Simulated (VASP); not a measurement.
# W (Fd-3m) in VASP: further runs

The runs below take W through relaxation of cell and atoms, with PBE.

Program: VASP 6.6.1. These are calculated values, not measurements. Logs are shortened: lines on timing, memory, paths and dates and some standing lists are left out, and cuts for length are marked.

### 1 The cell of the first run

It takes space group Fd-3m (No. 227, cubic). The conventional cell has a = 5.404 Å, b = 5.404 Å, c = 5.404 Å, α = 90.00°, β = 90.00°, γ = 90.00°. Within 3.1 Å of W (site symmetry -43m) lie 4 W at 2.34 Å.

This isn't the form of W at room conditions, which is bcc.

### 2 Relaxation of cell and atoms, PBE, target pressure 8.7 GPa, at which the enthalpy is minimised

File INCAR:

```
SYSTEM = W
PREC = Accurate
ENCUT = 600
EDIFF = 1E-7
ISMEAR = -1
SIGMA = 0.08
LREAL = .False.
LASPH = .True.
NELM = 100
ALGO = Normal
ISIF = 3
LWAVE = .False.
LCHARG = .False.
GGA = PE
IBRION = 2
NSW = 60
EDIFFG = -0.005
PSTRESS = 87.0
```

File KPOINTS:

```
Automatic mesh
0
Gamma
  12 12 12
  0 0 0
```

File POSCAR:

```
W
1.0
    0.0000000000      2.7019561259      2.7019561259
    2.7019561259      0.0000000000      2.7019561259
    2.7019561259      2.7019561259      0.0000000000
W
2
Direct
   -0.1250000000     -0.1250000000     -0.1250000000
    0.1250000000      0.1250000000      0.1250000000
```

Potentials or basis: VASP PAW PBE potentials, release 64 (W_sv).

The run is started by

```console
$ cat potpaw_PBE.64/W_sv/POTCAR > POTCAR
$ mpirun -np 1 vasp_std > vasp.out
```

OUTCAR:

```text
SYSTEM = W
   PREC = Accurate
   ENCUT = 600
   EDIFF = 1E-7
   ISMEAR = -1
   LREAL = .False.
   LASPH = .True.
   NELM = 100
   ISIF = 3
   GGA = PE
   IBRION = 2
   NSW = 60
   EDIFFG = -0.005
   PSTRESS = 87.0

 ion  position               nearest neighbor table
   1  0.875  0.875  0.875-   2 2.34   2 2.34   2 2.34   2 2.34
   2  0.125  0.125  0.125-   1 2.34   1 2.34   1 2.34   1 2.34

  LATTYP: Found a face centered cubic cell.
 ALAT       =     5.4039122518

  Lattice vectors:

 A1 = (   0.0000000000,   2.7019561259,   2.7019561259)
 A2 = (   2.7019561259,   0.0000000000,   2.7019561259)
 A3 = (   2.7019561259,   2.7019561259,   0.0000000000)

Analysis of symmetry for initial positions (statically):
=====================================================================
 Subroutine PRICEL returns:
 Original cell was already a primitive cell.

 Routine SETGRP: Setting up the symmetry group for a
 face centered cubic supercell.

 Subroutine GETGRP returns: Found 48 space group operations
 (whereof 12 operations were pure point group operations)
 out of a pool of 48 trial point group operations.

The static configuration has the point symmetry D_3d.
 The point group associated with its full space group is O_h .

Analysis of symmetry for dynamics (positions and initial velocities):
=====================================================================
 Subroutine PRICEL returns:
 Original cell was already a primitive cell.

 Routine SETGRP: Setting up the symmetry group for a
 face centered cubic supercell.

 Subroutine GETGRP returns: Found 48 space group operations
 (whereof 12 operations were pure point group operations)
 out of a pool of 48 trial point group operations.

The dynamic configuration has the point symmetry D_3d.
 The point group associated with its full space group is O_h .

 Subroutine INISYM returns: Found 48 space group operations
 (whereof 12 operations are pure point group operations),
 and found     1 'primitive' translations

----------------------------------------------------------------------------------------

                                     Primitive cell

  volume of cell :      39.4516

  direct lattice vectors                    reciprocal lattice vectors
     0.000000000  2.701956126  2.701956126    -0.185051117  0.185051117  0.185051117
     2.701956126  0.000000000  2.701956126     0.185051117 -0.185051117  0.185051117
     2.701956126  2.701956126  0.000000000     0.185051117  0.185051117 -0.185051117

  length of vectors
     3.821142998  3.821142998  3.821142998     0.320517937  0.320517937  0.320517937

  position of ions in fractional coordinates (direct lattice)
     0.875000000  0.875000000  0.875000000
     0.125000000  0.125000000  0.125000000

  ion indices of the primitive-cell ions
   primitive index   ion index
                 1           1
                 2           2

----------------------------------------------------------------------------------------

 KPOINTS: Automatic mesh

Automatic generation of k-mesh.
 Grid dimensions read from file:
 generate k-points for:   12   12   12

 Generating k-lattice:

  Cartesian coordinates                     Fractional coordinates (reciprocal lattice)
    -0.015420926  0.015420926  0.015420926     0.083333333  0.000000000  0.000000000
     0.015420926 -0.015420926  0.015420926     0.000000000  0.083333333  0.000000000
     0.015420926  0.015420926 -0.015420926     0.000000000  0.000000000  0.083333333

  Length of vectors
     0.026709828  0.026709828  0.026709828

  Shift w.r.t. Gamma in fractional coordinates (k-lattice)
     0.000000000  0.000000000  0.000000000

 Subroutine IBZKPT returns following result:
 ===========================================

 Found     72 irreducible k-points:

 Following reciprocal coordinates:
            Coordinates               Weight
  0.000000  0.000000  0.000000      1.000000
  0.083333  0.000000  0.000000      8.000000
  0.166667  0.000000  0.000000      8.000000
  0.250000  0.000000  0.000000      8.000000
  0.333333  0.000000  0.000000      8.000000
  0.416667  0.000000  0.000000      8.000000
[... 16 lines left out ...]
  0.500000  0.166667  0.000000     24.000000
 -0.416667  0.166667  0.000000     24.000000
 [... further k-points ...]
   k-points           NKPTS =     72   k-points in BZ     NKDIM =     72   number of bands    NBANDS=     18
   number of dos      NEDOS =    301   number of ions     NIONS =      2
   total plane-waves  NPLWV =  32768
   dimension x,y,z NGX =    32 NGY =   32 NGZ =   32
   dimension x,y,z NGXF=    64 NGYF=   64 NGZF=   64
   ions per type =               2
   NGX,Y,Z   is equivalent  to a cutoff of  13.92, 13.92, 13.92 a.u.
   NGXF,Y,Z  is equivalent  to a cutoff of  27.84, 27.84, 27.84 a.u.
 SYSTEM =  W
   PREC   = accura    normal or accurate (medium, high low for compatibility)
   ISTART =      0    job   : 0-new  1-cont  2-samecut
   ICHARG =      2    charge: 1-file 2-atom 10-const
   ISPIN  =      1    spin polarized calculation?
   LNONCOLLINEAR =      F non collinear calculations
   LSORBIT =      F    spin-orbit coupling
   LASPH  =      T    aspherical Exc in radial PAW
   ENCUT  =  600.0 eV  44.10 Ry    6.64 a.u.   7.63  7.63  7.63*2*pi/ulx,y,z
   NELM   =    100;   NELMIN=  2; NELMDL= -5     # of ELM steps
   EDIFF  = 0.1E-06   stopping-criterion for ELM
   LREAL  =      F    real-space projection
   EDIFFG = -.5E-02   stopping-criterion for IOM
   NSW    =     60    number of steps for IOM
   IBRION =      2    ionic relax: 0-MD 1-quasi-New 2-CG
   NFREE  =      1    steps in history (QN), initial steepest desc. (CG)
   ISIF   =      3    stress and relaxation
   ISYM   =      2    0-nonsym 1-usesym 2-fastsym
   POTIM  = 0.5000    time-step for ionic-motion
   TEBEG  =    0.0;   TEEND  =   0.0 temperature during run
   PSTRESS=   87.0 pullay stress
   NELECT =      28.0000    total number of electrons
   NUPDOWN=      -1.0000    fix difference up-down
   EMIN   =  10.00;   EMAX   =-10.00  energy-range for DOS
   EFERMI =   0.00;   METHOD = LEGACY
   ISMEAR =    -1;   SIGMA  =   0.08  broadening in eV -4-tet -1-fermi 0-gaus
   EFERMI_NEDOS =   21; number of points for ismear=-14 and -15
   IALGO  =     38    algorithm
   IMIX   =      4    mixing-type and parameters
     AMIX     =   0.40;   BMIX     =  1.00
     AMIX_MAG =   1.60;   BMIX_MAG =  1.00
  volume/ion in A,a.u.               =      19.73       133.12
  Fermi-wavevector in a.u.,A,eV,Ry     =   1.460290  2.759549 29.013715  2.132448
  Thomas-Fermi vector in A             =   2.576757
   LORBIT       =      0    0 simple, 1 ext, 2 COOP (PROOUT), +10 PAW based schemes
   GGA     = PE    functional components
   LHFCALC =     F    Hartree Fock is set to
   AEXX    =    0.0000 exact exchange contribution
   IVDW    =     0    specifies the selected vdW correction
   LEPSILON=     F    determine dielectric tensor
   LRPA    =     F    only Hartree local field effects (RPA)
 conjugate gradient relaxation of ions
 non-spin polarized calculation
  energy-cutoff  :      600.00
  volume of cell :       39.45
 maximum number of plane-waves:      1363
   NGX = 15   NGY = 15   NGZ = 15

--------------------------------------- Ionic step        1  -------------------------------------------

 number of electron      28.0000004 magnetization

 Free energy of the ion-electron system (eV)
  ---------------------------------------------------
  ext. energy  EPLUGINS =         0.00000000
  ---------------------------------------------------
  free energy    TOTEN  =       -19.44368248 eV

  energy without entropy =      -19.40120162  energy(sigma->0) =      -19.42244205

------------------------ aborting loop because EDIFF is reached ----------------------------------------

  FORCE on cell =-STRESS in cart. coord.  units (eV):
  Direction    XX          YY          ZZ          XY          YZ          ZX
  --------------------------------------------------------------------------------------
  -------------------------------------------------------------------------------------
  Total       10.9592679     10.9592679     10.9592679     -0.0000000     -0.0000000      0.0000000
  in kB      445.0689036    445.0689036    445.0689036     -0.0000000     -0.0000000      0.0000000
  external PRESSURE =     358.0689036 kB  Pullay stress =      87.0000000 kB

 VOLUME and BASIS-vectors are now :
 -----------------------------------------------------------------------------
  energy-cutoff  :      600.00
  volume of cell :       39.45
      direct lattice vectors                 reciprocal lattice vectors
     0.000000000  2.701956126  2.701956126    -0.185051117  0.185051117  0.185051117
     2.701956126  0.000000000  2.701956126     0.185051117 -0.185051117  0.185051117
     2.701956126  2.701956126  0.000000000     0.185051117  0.185051117 -0.185051117
[... 8 lines left out ...]
  FREE ENERGIE OF THE ION-ELECTRON SYSTEM (eV)
  ---------------------------------------------------
  free  energy   TOTEN  =       -19.4436824845 eV

  energy  without entropy=      -19.4012016164  energy(sigma->0) =      -19.42244205

  enthalpy is  TOTEN    =       -17.3014157501 eV   P V=        2.1422667344

--------------------------------------- Ionic step        2  -------------------------------------------

 number of electron      28.0000002 magnetization

 E-fermi :   2.4390     XC(G=0):  -9.1468

 val. band max:        2.4373170942   @ k =   0.4167   0.2500   0.0833
 cond. band min:       2.4551239824   @ k =  -0.4167   0.3333   0.0833
 fundamental gap:      0.0178068881
 Fermi energy:         2.4390147305

 k-point     1 :       0.0000    0.0000    0.0000
  band No.  band energies     occupation
      1     -71.2235      2.00000
      2     -71.1508      2.00000
      3     -35.4685      2.00000
      4     -35.4685      2.00000
      5     -35.4685      2.00000
      6     -35.1491      2.00000
[... 10 lines left out ...]
     17       3.5477      0.00000
     18       5.7616      0.00000
[... 588 lines left out ...]
  FREE ENERGIE OF THE ION-ELECTRON SYSTEM (eV)
  ---------------------------------------------------
  free  energy   TOTEN  =       -20.5571428255 eV

  energy  without entropy=      -20.5018609521  energy(sigma->0) =      -20.52950189

  enthalpy is  TOTEN    =       -18.0100897579 eV   P V=        2.5470530676

--------------------------------------- Ionic step        5  -------------------------------------------

 number of electron      27.9999998 magnetization

 Free energy of the ion-electron system (eV)
  ---------------------------------------------------
  ext. energy  EPLUGINS =         0.00000000
  ---------------------------------------------------
  free energy    TOTEN  =       -20.54725778 eV

  energy without entropy =      -20.49222436  energy(sigma->0) =      -20.51974107

 E-fermi :   5.8053     XC(G=0): -11.0643

 val. band max:        5.7987133538   @ k =   0.3333   0.0833   0.0000
 cond. band min:       5.8090995703   @ k =  -0.2500   0.5000   0.2500
 fundamental gap:      0.0103862165
 Fermi energy:         5.8053253407

 k-point     1 :       0.0000    0.0000    0.0000
  band No.  band energies     occupation
      1     -67.3211      2.00000
      2     -66.9282      2.00000
      3     -31.9807      2.00000
      4     -31.9807      2.00000
      5     -31.9807      2.00000
      6     -30.9181      2.00000
[... 10 lines left out ...]
     17       7.4112      0.00000
     18      11.4288      0.00000
[... 505 lines left out ...]
 POSITION                                       TOTAL-FORCE (eV/Angst)
 -----------------------------------------------------------------------------------
      5.00250      5.00250      5.00250         0.000000     -0.000000     -0.000000
      0.71464      0.71464      0.71464        -0.000000      0.000000      0.000000
 -----------------------------------------------------------------------------------
    total drift:                                0.000000      0.000000     -0.000000

  FREE ENERGIE OF THE ION-ELECTRON SYSTEM (eV)
  ---------------------------------------------------
  free  energy   TOTEN  =       -20.5472577812 eV

  energy  without entropy=      -20.4922243641  energy(sigma->0) =      -20.51974107

  enthalpy is  TOTEN    =       -18.0104570026 eV   P V=        2.5368007786

 reached required accuracy - stopping structural energy minimisation
```

Wall time 3.6 min (1 thread of Intel Xeon Platinum 8259CL at 2.50GHz (Skylake/Cascade Lake), shared host); peak memory 0.22 GiB.

Results:

| Property | Result |
| --- | --- |
| Free energy | -20.5473 eV |
| Relaxed volume | 23.36 Å³/atom |
| Relaxed cell | a = 4.043 Å, b = 4.043 Å, c = 4.043 Å, α = 60.00°, β = 60.00°, γ = 60.00° |
| Space group after relaxing (to 0.1 Å) | Fd-3m (No. 227) |
| Energy change on relaxing (the run minimises the enthalpy) | -551.8 meV/atom |
| Ionic steps | 5 |
| Pressure after relaxing | 8.7 GPa |
| Band gap on the k mesh | zero (bands 14 and 15 overlap by 0.91 eV) |

The path:
```tsv
step	energy change (eV)	largest force (eV/Å)	pressure (GPa)	volume (Å³)
1	0.0000	0.0000	44.51	39.45
2	0.6263	0.0000	-20.94	70.36
3	-1.1540	0.0000	5.00	47.90
4	-1.1135	0.0000	8.08	46.91
5	-1.1036	0.0000	8.70	46.72
```

Final structure:
```
W
1.0
     0.00000    2.85857    2.85857
     2.85857    0.00000    2.85857
     2.85857    2.85857    0.00000
W
2
Direct
  0.87500 0.87500 0.87500
  0.12500 0.12500 0.12500
```

Caveat: the cell is relaxed towards a set pressure, so the run minimises the enthalpy, not the energy; the volume moved by over 15 % at a fixed basis, so the end points are rough; spin-orbit coupling is left out, which moves the levels of the heavy elements.

### 3 Relaxation of cell and atoms, PBE, target pressure 8.7 GPa, at which the enthalpy is minimised

This run uses another cell than the first one, of 23.24 Å³/atom.

File INCAR:

```
ALGO = Normal
EDIFF = 1E-6
EDIFFG = -0.005
ENCUT = 600
GGA = PE
IBRION = 2
ISIF = 3
ISMEAR = -1
LASPH = True
LCHARG = False
LREAL = False
LWAVE = False
NELM = 80
NSW = 32
PREC = Accurate
PSTRESS = 87.0
SIGMA = 0.08
```

File KPOINTS:

```
k-points
0
Gamma
  12 12 12
```

File POSCAR:

```
W
1.0
    0.0000000000      2.8537160902      2.8537160902
    2.8537160902      0.0000000000      2.8537160902
    2.8537160902      2.8537160902      0.0000000000
W
2
Direct
   -0.1250000000     -0.1250000000     -0.1250000000
    0.1250000000      0.1250000000      0.1250000000
```

Potentials or basis: VASP PAW PBE potentials, release 64 (W_sv).

The run is started by

```console
$ cat potpaw_PBE.64/W_sv/POTCAR > POTCAR
$ mpirun -np 1 vasp_std > vasp.out
```

Run time: 1.7 min. Hardware: 1 thread of Intel Xeon Platinum 8259CL at 2.50GHz (Skylake/Cascade Lake), shared host; peak memory 0.22 GiB.

It converged, with:

```yaml
Free_energy: -20.5496 eV
Relaxed_volume: 23.36 Å³/atom
Relaxed_cell: a = 4.043 Å, b = 4.043 Å, c = 4.043 Å, α = 60.00°, β = 60.00°, γ = 60.00°
Space_group_after_relaxing_to_0.1_Å: Fd-3m (No. 227)
Energy_change_on_relaxing_the_run_minimises_the_enthalpy: -7.0 meV/atom
Ionic_steps: 3
Pressure_after_relaxing: 8.7 GPa
Band_gap_on_the_k_mesh: zero (bands 14 and 15 overlap by 0.91 eV)
```

The path:
```csv
step,energy change (eV),largest force (eV/Å),pressure (GPa),volume (Å³)
1,0.0000,0.0000,9.50,46.48
2,-0.0403,0.0000,6.96,47.27
3,-0.0141,0.0000,8.71,46.73
```

Final structure:
```
CELL_PARAMETERS angstrom
0.00000 2.85877 2.85877
2.85877 0.00000 2.85877
2.85877 2.85877 0.00000
ATOMIC_POSITIONS crystal
W 0.87500 0.87500 0.87500
W 0.12500 0.12500 0.12500
```

Levels at points of the mesh, in eV from the Fermi level:
| k point | band 10 | band 11 | band 12 | band 13 | band 14 | band 15 | band 16 | band 17 | band 18 |
| --- | --- | --- | --- | --- | --- | --- | --- | --- | --- |
| (0.00, 0.00, 0.00) | -2.07 | -2.07 | -1.16 | -1.16 | -1.16 | 1.61 | 1.61 | 1.61 | 5.62 |
| (0.50, 0.00, 0.00) | -2.07 | -1.84 | -1.84 | -1.36 | -1.36 | -0.36 | 2.85 | 2.85 | 4.54 |
| (0.50, 0.50, 0.00) | -3.02 | -1.27 | -1.27 | -1.24 | -1.24 | 1.06 | 1.06 | 4.83 | 4.83 |

Caveat: the cell is relaxed towards a set pressure, so the run minimises the enthalpy, not the energy; spin-orbit coupling is left out, which moves the levels of the heavy elements.
